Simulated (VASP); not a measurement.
# CoW3 (P4/mmm) in VASP: further runs, part 2 of 2

VASP 6.6.1.

## 3. Single point, PBEsol (strain +0.050 along x and y, +0.025 along z)

Contents of INCAR:

```
PREC = Accurate
ENCUT = 520
EDIFF = 1E-6
ISMEAR = 0
SIGMA = 0.15
LREAL = F
LASPH = T
NELM = 80
ALGO = Fast
ISIF = 2
LWAVE = F
LCHARG = F
GGA = PS
NBANDS = 34
```

Contents of KPOINTS:

```
Automatic mesh
0
Gamma
  12 12 12
```

Contents of POSCAR:

```
CoW3
1.0
    4.0511572256      0.0000000000      0.0000000000
    0.0000000000      4.0511572256      0.0000000000
    0.0000000000      0.0000000000      3.9547011012
Co W
1 3
Direct
    0.0000000000      0.0000000000      0.0000000000
    0.0000000000      0.5000000000      0.5000000000
    0.5000000000      0.0000000000      0.5000000000
    0.5000000000      0.5000000000      0.0000000000
```

Potentials or basis: VASP PAW PBE potentials, release 64 (Co, W_sv).

The run is started by

```
> cat potpaw_PBE.64/Co/POTCAR potpaw_PBE.64/W_sv/POTCAR > POTCAR
> mpirun -np 1 vasp_std > vasp.out
```

OUTCAR:

```text
PREC = Accurate
   ENCUT = 520
   EDIFF = 1E-6
   ISMEAR = 0
   LREAL = F
   LASPH = T
   NELM = 80
   ISIF = 2
   GGA = PS

 ion  position               nearest neighbor table
   1  0.000  0.000  0.000-   2 2.83   3 2.83   2 2.83   3 2.83   2 2.83   2 2.83   3 2.83   3 2.83
                             4 2.86   4 2.86   4 2.86   4 2.86
   2  0.000  0.500  0.500-   1 2.83   4 2.83   1 2.83   4 2.83   1 2.83   1 2.83   4 2.83   4 2.83
                             3 2.86   3 2.86   3 2.86   3 2.86
   3  0.500  0.000  0.500-   1 2.83   4 2.83   1 2.83   4 2.83   4 2.83   4 2.83   1 2.83   1 2.83
                             2 2.86   2 2.86   2 2.86   2 2.86
   4  0.500  0.500  0.000-   2 2.83   3 2.83   2 2.83   3 2.83   3 2.83   3 2.83   2 2.83   2 2.83
                             1 2.86   1 2.86   1 2.86   1 2.86

  LATTYP: Found a simple tetragonal cell.
 ALAT       =     4.0511572256
 C/A-ratio  =     0.9761904762

  Lattice vectors:

 A1 = (   4.0511572256,   0.0000000000,   0.0000000000)
 A2 = (   0.0000000000,   4.0511572256,   0.0000000000)
 A3 = (   0.0000000000,   0.0000000000,   3.9547011012)

Analysis of symmetry for initial positions (statically):
=====================================================================
 Subroutine PRICEL returns:
 Original cell was already a primitive cell.

 Routine SETGRP: Setting up the symmetry group for a
 simple tetragonal supercell.

 Subroutine GETGRP returns: Found 16 space group operations
 (whereof 16 operations were pure point group operations)
 out of a pool of 16 trial point group operations.

The static configuration has the point symmetry D_4h.

Analysis of symmetry for dynamics (positions and initial velocities):
=====================================================================
 Subroutine PRICEL returns:
 Original cell was already a primitive cell.

 Routine SETGRP: Setting up the symmetry group for a
[... 127 lines left out ...]
   IALGO  =     68    algorithm
   IMIX   =      4    mixing-type and parameters
     AMIX     =   0.40;   BMIX     =  1.00
     AMIX_MAG =   1.60;   BMIX_MAG =  1.00
  volume/ion in A,a.u.               =      16.23       109.50
  Fermi-wavevector in a.u.,A,eV,Ry     =   1.510686  2.854783 31.050847  2.282173
  Thomas-Fermi vector in A             =   2.620843
   LORBIT       =      0    0 simple, 1 ext, 2 COOP (PROOUT), +10 PAW based schemes
   GGA     = PS    functional components
   LHFCALC =     F    Hartree Fock is set to
   AEXX    =    0.0000 exact exchange contribution
   IVDW    =     0    specifies the selected vdW correction
   LEPSILON=     F    determine dielectric tensor
   LRPA    =     F    only Hartree local field effects (RPA)
 non-spin polarized calculation
 RMM-DIIS sequential band-by-band and
 Gauss-broadening in eV      SIGMA  =   0.15
  energy-cutoff  :      520.00
  volume of cell :       64.90
 maximum number of plane-waves:      1776
   NGX = 15   NGY = 15   NGZ = 15

 number of electron      50.9999998 magnetization

 Free energy of the ion-electron system (eV)
  ---------------------------------------------------
  ext. energy  EPLUGINS =         0.00000000
  ---------------------------------------------------
  free energy    TOTEN  =       -47.44745829 eV

  energy without entropy =      -47.38913000  energy(sigma->0) =      -47.41829414

 E-fermi :   9.1500     XC(G=0): -13.1235

 val. band max:        9.1499306592   @ k =   0.1667   0.0833   0.0000
 cond. band min:       9.1506331647   @ k =   0.0833   0.0833   0.2500
 fundamental gap:      0.0007025054
 Fermi energy:         9.1500030716

 k-point     1 :       0.0000    0.0000    0.0000
  band No.  band energies     occupation
      1     -64.6680      2.00000
      2     -64.5742      2.00000
      3     -64.5348      2.00000
      4     -29.1700      2.00000
      5     -29.1700      2.00000
      6     -29.1658      2.00000
[... 877 lines left out ...]
     33      12.2809      0.00000
     34      12.7619      0.00000

 [... further k-points ...]

------------------------ aborting loop because EDIFF is reached ----------------------------------------

  FORCE on cell =-STRESS in cart. coord.  units (eV):
  Direction    XX          YY          ZZ          XY          YZ          ZX
  --------------------------------------------------------------------------------------
  -------------------------------------------------------------------------------------
  Total      -11.3301487    -11.3301487    -11.2032842      0.0000000      0.0000000      0.0000000
  in kB     -279.6883195   -279.6883195   -276.5566306      0.0000000      0.0000000      0.0000000
  external PRESSURE =    -278.6444232 kB  Pullay stress =       0.0000000 kB

 VOLUME and BASIS-vectors are now :
 -----------------------------------------------------------------------------
  energy-cutoff  :      520.00
  volume of cell :       64.90
      direct lattice vectors                 reciprocal lattice vectors
     4.051157226  0.000000000  0.000000000     0.246843049  0.000000000  0.000000000
     0.000000000  4.051157226  0.000000000     0.000000000  0.246843049  0.000000000
     0.000000000  0.000000000  3.954701101     0.000000000  0.000000000  0.252863611

 POSITION                                       TOTAL-FORCE (eV/Angst)
 -----------------------------------------------------------------------------------
      0.00000      0.00000      0.00000         0.000000      0.000000      0.000000
      0.00000      2.02558      1.97735         0.000000      0.000000      0.000000
      2.02558      0.00000      1.97735         0.000000      0.000000      0.000000
      2.02558      2.02558      0.00000         0.000000      0.000000      0.000000
 -----------------------------------------------------------------------------------
    total drift:                                0.000000      0.000000     -0.000000

  FREE ENERGIE OF THE ION-ELECTRON SYSTEM (eV)
  ---------------------------------------------------
  free  energy   TOTEN  =       -47.4474582928 eV

  energy  without entropy=      -47.3891299960  energy(sigma->0) =      -47.41829414
```

It took 3.7 min on 1 thread of Intel Xeon 6975P-C (Granite Rapids), shared host; peak memory 0.44 GiB.

What came out:

| Quantity | Value |
| --- | --- |
| Free energy | -47.4475 eV |
| Pressure | -27.9 GPa |
| Band gap on the k mesh | zero (an odd number of electrons rules out a gap without spin polarisation) |

Stress tensor (GPa, compression positive):
```
-27.97   0.00   0.00
  0.00 -27.97   0.00
  0.00   0.00 -27.66
```

Caveat: the cell differs from its parent crystal (strain +0.050 along x and y, +0.025 along z); the cell stands under tension; the PAW data sets were made with another functional, which shifts forces and pressure a little; spin-orbit coupling is left out, which moves the levels of the heavy elements; the run has no spin polarisation.
